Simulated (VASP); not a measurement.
A run of VASP 6.6.1 is set up as follows.

File INCAR:

```
SYSTEM = GaAs
ALGO = Normal
EDIFF = 1E-6
ENCUT = 520
GGA = PE
ISIF = 2
ISMEAR = 0
LASPH = .TRUE.
LCHARG = .FALSE.
LREAL = .FALSE.
LWAVE = .FALSE.
NBANDS = 16
NELM = 60
PREC = Accurate
SIGMA = 0.01
```

File KPOINTS:

```
k-points
0
G
  8 8 8
  0 0 0
```

The input POSCAR:

```
GaAs
1.0
    0.0125622221      2.8516244445      2.8516244445
    2.8516244445      0.0125622221      2.8516244445
    2.8516244445      2.8516244445      0.0125622221
Ga As
1 1
Direct
    0.0003003810      0.0003003810      0.0003003810
    0.2496996190      0.2496996190      0.2496996190
```

Potentials or basis: VASP PAW PBE potentials, release 64 (Ga_d, As).

Command:

```bash
$ cat potpaw_PBE.64/Ga_d/POTCAR potpaw_PBE.64/As/POTCAR > POTCAR
$ mpirun -np 1 vasp_std > vasp.out
```

**Question.** Predict the pressure.

**Answer.** 2.0 GPa.

**Question.** Estimate the band gap on the k mesh.

**Answer.** 0.36 eV, direct.

Stress tensor (GPa, compression positive):
```
 2.01 -0.24 -0.24
-0.24  2.01 -0.24
-0.24 -0.24  2.01
```

The PBE single point behind this (2 atoms in its input) needed 37 s on one MPI rank of Intel Xeon Platinum 8259CL (Skylake/Cascade Lake). The host was shared with other jobs.
